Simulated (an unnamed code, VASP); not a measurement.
**Two plane-wave programs on As**

Contents of INCAR:

```
SYSTEM = As
ALGO = Normal
DIPOL = 0.5 0.5 0.500
EDIFF = 1E-6
ENCUT = 400
GGA = PS
GGA_COMPAT = .False.
IDIPOL = 3
ISIF = 2
ISMEAR = 0
LASPH = .True.
LCHARG = .False.
LDIPOL = .True.
LREAL = .False.
LWAVE = .False.
NBANDS = 22
NELM = 120
NELMDL = -8
PREC = Accurate
SIGMA = 0.03
```

KPOINTS

```
k-points
0
Gamma
  12 12 1
  0 0 0
```

POSCAR

```
As
1.0
    3.5185784802      0.0000000000      0.0000000000
   -1.7592892401      3.0471783491      0.0000000000
    0.0000000000      0.0000000000     17.3956058377
As
2
Direct
    0.3333333333      0.6666666667      0.4598862537
    0.6666666667      0.3333333333      0.5401137463
```

Input for the unnamed code:

```yaml
crystal:
  lattice:
    - [3.5185784802, 0.0, 0.0]
    - [-1.7592892401, 3.0471783491, 0.0]
    - [0.0, 0.0, 17.3956058377]
  atoms:
    - { symbol: As, position: [0.3333333333, 0.6666666667, 0.4598862537] }
    - { symbol: As, position: [0.6666666667, 0.3333333333, 0.5401137463] }
basis:
  ecutwfc: 420
kpoints:
  mp_grid: { grid: [12, 12, 1] }
hamiltonian:
  xc: pbesol
  pseudopotentials: { kind: paw, paw: { folder: soft_1 } }
scf:
  occupations: { method: gaussian, width: 0.03 }
  n_extra_bands: 6
  max_iter: 160
output:
  forces: true
  eigenvalues: true
efield:
  axis: 3
  dipole_correction: true
```

Alike in both runs: task single point; functional PBEsol; k mesh 12 × 12 × 1; occupations gaussian, width 0.03 eV; no spin polarisation.

```csv
,VASP,unnamed code
version,VASP 6.6.1,unnamed code
potentials or method,"VASP PAW PBE potentials, release 64 (As_d)","scalar-relativistic, plane waves, PAW"
plane-wave cutoff (eV),400,420
valence electrons in the cell,30,30
```

```tsv
	VASP	unnamed code	unnamed code less VASP
gap on the k mesh at the Fermi level (eV)	1.41	1.41	-0.006
least direct gap on the mesh (eV)	2.16	2.16	-0.001
rms of the force components (eV/Å)	0.019	0.009	-0.0100
```

VASP's potentials were made for PBE, not for PBEsol, and the unnamed code warns of the same on its side. Atom by atom the forces differ by 0.010 eV/Å (rms over components). The functional is the same, so the differences come from potentials, cutoffs and numerics.

How long it took:

|  | unnamed code | VASP |
| --- | --- | --- |
| wall time | 3.1 s | not given |
| run on | 4 threads | 1 core |
| processor | AMD EPYC 7R43 (Zen 3) | Intel Xeon Platinum 8259CL (Skylake/Cascade Lake) |
| launch command | `dft run input.yaml --threads 4 --pin off --max-ram 10240MiB --backend cpu --events-out ev --progress --plain --runs-dir out` | `mpirun -np 1 vasp_std > vasp.out` |

Each time is that of a single run on a host shared with other jobs, which can slow it. A run may also have computed things that aren't shown. The unnamed code was a development build.
